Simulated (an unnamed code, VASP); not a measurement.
# Mg4S: VASP beside the unnamed code

The input INCAR:

```
SYSTEM = Mg4S
PREC = Accurate
ENCUT = 600
EDIFF = 1E-7
ISMEAR = 0
SIGMA = 0.2
LREAL = .FALSE.
LASPH = .TRUE.
NELM = 120
ALGO = Normal
ISIF = 3
LWAVE = .FALSE.
LCHARG = .FALSE.
GGA = PE
IBRION = 2
NSW = 36
EDIFFG = -0.08
GGA_COMPAT = .FALSE.
NELMIN = 4
```

The input KPOINTS:

```
Automatic mesh
0
G
  4 4 4
  0 0 0
```

Contents of POSCAR:

```
Mg4S
1.0
    4.6413982800      0.0000000000      0.0000000000
    0.0000000000      4.6413982800      0.0000000000
    0.0000000000      0.0000000000      4.6413982800
Mg S
4 1
Direct
    0.2500000000      0.2500000000      0.2500000000
    0.7500000000      0.7500000000      0.2500000000
    0.2500000000      0.7500000000      0.7500000000
    0.7500000000      0.2500000000      0.7500000000
    0.0000000000      0.0000000000      0.0000000000
```

Input for the unnamed code:

```yaml
crystal:
  lattice:
    - [4.64139828, 0.0, 0.0]
    - [0.0, 4.64139828, 0.0]
    - [0.0, 0.0, 4.64139828]
  atoms:
    - { symbol: Mg, position: [0.25, 0.25, 0.25] }
    - { symbol: Mg, position: [0.75, 0.75, 0.25] }
    - { symbol: Mg, position: [0.25, 0.75, 0.75] }
    - { symbol: Mg, position: [0.75, 0.25, 0.75] }
    - { symbol: S, position: [0.0, 0.0, 0.0] }
basis:
  ecutwfc: 420
kpoints:
  mp_grid: { grid: [4, 4, 4] }
hamiltonian:
  xc: pbe
scf:
  occupations: { method: gaussian, width: 0.2 }
  lower_state_search: "off"
output:
  forces: true
  stress: true
  eigenvalues: true
relax:
  adjacent_minimum: "off"
  f_tol: 0.08
  max_steps: 16
  cell: { stress_tol: 0.8 }
```

Change from the starting cell: species swapped into the SnI4 type (P-43m, No. 215).

Alike in both runs: task relaxation of cell and atoms; functional PBE; k mesh 4 × 4 × 4; occupations gaussian, width 0.2 eV; no spin polarisation.

|  | VASP | unnamed code |
| --- | --- | --- |
| version | VASP 6.6.1 | unnamed code |
| potentials or method | VASP PAW PBE potentials, release 64 (Mg, S), cutoff 600 eV | scalar-relativistic, plane waves, PAW |
| valence electrons in the cell | 14 | 46 |

The unnamed code gave:

| Quantity | Value |
| --- | --- |
| gap on the k mesh at the Fermi level, each at its own relaxed structure (eV) | none |
| relaxed volume (Å³/atom) | 24.91 |
| relaxed length of the cell vector where the two differ most in proportion (Å) | 4.994 |

Question: What did VASP give for the same quantities?

Answer: gap on the k mesh at the Fermi level, each at its own relaxed structure (eV): none; relaxed volume (Å³/atom): 24.83; relaxed length of the cell vector where the two differ most in proportion (Å): 4.989.

A gap of «none» marks a metal or a gap that the smearing closes. VASP's potentials hold 14 valence electrons a cell and the unnamed code's 46, so a difference there can come from the potentials and not from the codes.

Noted on VASP's run: the volume moved by over 15 %.

How long it took:

|  | VASP | unnamed code |
| --- | --- | --- |
| wall time | not given | 26 s |
| run on | 1 core | 1 thread |
| processor | AMD EPYC 9R45 (Zen 5) | AMD EPYC (Zen 3) |
| launch command | `mpirun -np 1 vasp_std > vasp.out` | `dft run input.yaml --threads 1 --pin off --max-ram 2560MiB --backend cpu --events-out ev --progress --plain --runs-dir out` |

Each time is that of a single run on a shared host, so it is rough. The unnamed code's time covers its whole relaxation, of 5 steps. The unnamed code was a development build. These times show the scale of the cost.
